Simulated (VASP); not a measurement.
## ZrS: single point with LDA

The system is ZrS.

```
Zr S
1.0
     0.00000    2.56698    2.56698
     2.56698    0.00000    2.56698
     2.56698    2.56698    0.00000
Zr S
1 1
Cartesian
  0.0000 0.0000 0.0000
  2.5670 2.5670 2.5670
```

```yaml
Program: VASP 6.6.1
Task: single point
Functional: LDA
Potentials_or_basis: VASP PAW LDA potentials, release 64 (Zr_sv, S)
Cutoff: 500 eV
k_mesh: 10 × 10 × 10
Occupations: fermi-dirac, width 0.02 eV
Spin: no spin polarisation
Dipole_correction: no
Further_INCAR_settings: ALGO = Normal; EDIFF = 1e-06; NBANDS = 16
```

The pressure is 0.3 GPa and the band gap on the k mesh is zero (bands 9 and 10 overlap by 3.12 eV).

Levels at points of the mesh, in eV from the Fermi level:
```
           k point  band 6  band 7  band 8  band 9  band 10  band 11  band 12  band 13
(0.00, 0.00, 0.00)   -3.56   -3.56   -3.56   -1.59    -1.59    -1.59    -0.85    -0.85
(0.50, 0.00, 0.00)   -8.39   -6.27   -6.27    1.53     1.53     1.92     1.94     5.95
(0.50, 0.50, 0.00)   -6.36   -4.52   -4.52   -3.83     0.45     2.52     2.52     3.02
```

It took 26 s on 1 thread of Intel Xeon 8481C, with other jobs on the host, peak memory 0.15 GiB.
